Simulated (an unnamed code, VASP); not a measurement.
## AlNi3: VASP beside the unnamed code

Contents of POSCAR:

```
AlNi3
1.0
    0.0000000000      2.8018887551      2.8018887551
    2.8018887551      0.0000000000      2.8018887551
    2.8018887551      2.8018887551      0.0000000000
Al Ni
1 3
Direct
    0.5000000000      0.5000000000      0.5000000000
    0.2500000000      0.2500000000      0.2500000000
    0.0000000000      0.0000000000      0.0000000000
    0.7500000000      0.7500000000      0.7500000000
```

File INCAR.step1:

```
PREC = Accurate ; ENCUT = 520
ISMEAR = 1 ; SIGMA = 0.05
LREAL = F ; LASPH = T
NELM = 80 ; NBANDS = 24
GGA = PE ; ALGO = Normal
EDIFF = 1E-4 ; LWAVE = T
LCHARG = F
```

File INCAR.step2:

```
PREC = Accurate ; ENCUT = 520
EDIFF = 1E-7 ; ISMEAR = 1
SIGMA = 0.05 ; LREAL = F
LASPH = T ; NELM = 80
ALGO = Normal ; ISIF = 2
LWAVE = F ; LCHARG = F
METAGGA = R2SCAN ; LMIXTAU = T
NBANDS = 24 ; ISTART = 1
```

KPOINTS

```
Automatic mesh
0
Gamma
  14 14 14
```

Input for the unnamed code:

```yaml
crystal:
  lattice:
    - [0.0, 2.8018887551, 2.8018887551]
    - [2.8018887551, 0.0, 2.8018887551]
    - [2.8018887551, 2.8018887551, 0.0]
  atoms:
    - { symbol: Al, position: [0.5, 0.5, 0.5] }
    - { symbol: Ni, position: [0.25, 0.25, 0.25] }
    - { symbol: Ni, position: [0.0, 0.0, 0.0] }
    - { symbol: Ni, position: [0.75, 0.75, 0.75] }
basis:
  ecutwfc: 500
kpoints:
  mp_grid: { grid: [14, 14, 14] }
hamiltonian:
  xc: r2scan
scf:
  occupations: { method: methfessel_paxton, width: 0.05 }
output:
  forces: true
  stress: true
  eigenvalues: true
```

Alike in both runs: task single point; functional r2SCAN; k mesh 14 × 14 × 14; occupations methfessel-paxton of order 1, width 0.05 eV; no spin polarisation.

|  | VASP | unnamed code |
| --- | --- | --- |
| version | VASP 6.6.1 | unnamed code |
| potentials or method | VASP PAW PBE potentials, release 64 (Al, Ni) | scalar-relativistic, plane waves, PAW |
| plane-wave cutoff (eV) | 520 | 500 |
| valence electrons in the cell | 33 | 57 |

|  | VASP | unnamed code | unnamed code less VASP |
| --- | --- | --- | --- |
| gap on the k mesh at the Fermi level (eV) | none | none | - |
| pressure (GPa) | 0.1 | 0.0 | -0.12 |

VASP's potentials were made for PBE, not for r2SCAN. A gap of «none» marks a metal or a gap that the smearing closes. VASP's potentials hold 33 valence electrons a cell and the unnamed code's 57, so a difference there can come from the potentials and not from the codes.

How long it took:

- unnamed code: 20 s of wall time on 1 thread of a virtual AMD Turin (Zen 5), started by `dft run input.yaml --threads 1 --pin off --max-ram 2560MiB --backend cpu --events-out ev --progress --plain --runs-dir out`.

Each run was timed once on a shared host, so it is rough. A run may also have computed things that aren't shown. The unnamed code was a development build.
